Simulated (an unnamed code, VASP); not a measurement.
**HfSi3O8 in VASP and in the unnamed code**

```
Hf Si O
1.0
     5.29550    0.00000    0.00000
    -2.62698    4.60676    0.00000
    -0.14068   -0.13799    9.10367
Hf Si O
1 3 8
Cartesian
  -0.1580 2.8999 8.5348
  2.6330 1.5258 3.9381
  2.5958 1.4608 0.7353
  -0.0128 3.0558 4.9784
  3.2685 0.0405 0.3002
  1.3904 2.2863 4.6615
  -1.2581 2.2872 4.2571
  3.5399 2.6779 0.2080
  -0.2346 3.0604 6.5883
  2.3770 1.5471 2.3384
  2.7129 -0.0162 4.4449
  1.0104 1.4493 9.0853
```

Alike in both runs: task single point; functional PBE; k mesh 4 × 4 × 2; occupations gaussian, width 0.1 eV; no spin polarisation.

```csv
,VASP,unnamed code
version,VASP 6.6.1,unnamed code
potentials or method,"VASP PAW PBE potentials, release 64 (Hf_pv, Si, O)","scalar-relativistic, plane waves, PAW"
plane-wave cutoff (eV),520,420
valence electrons in the cell,70,86
```

The unnamed code gave:

```
gap on the k mesh at the Fermi level (eV) : 5.02
least direct gap on the mesh (eV)         : 5.02
pressure (GPa)                            : 0.0
rms of the force components (eV/Å)        : 0.002
```

Question: Estimate VASP's values.

Answer: gap on the k mesh at the Fermi level (eV): 5.01; least direct gap on the mesh (eV): 5.01; pressure (GPa): -0.2; rms of the force components (eV/Å): 0.063.

Atom by atom the forces differ by 0.062 eV/Å (rms over components). VASP's potentials hold 70 valence electrons a cell and the unnamed code's 86, so a difference there can come from the potentials and not from the codes.

Spin-orbit coupling is off throughout.

Run times:

- unnamed code: 5.1 s of wall time on 4 threads of an Arm Neoverse V1, started by `dft run input.yaml --threads 4 --pin off --max-ram 8192MiB --backend cpu --events-out ev --progress --plain --runs-dir out`.

Each time is that of a single run on a host shared with other jobs, which can slow it. A run may also have computed things that aren't shown. The unnamed code was a development build. These times show the scale of the cost.
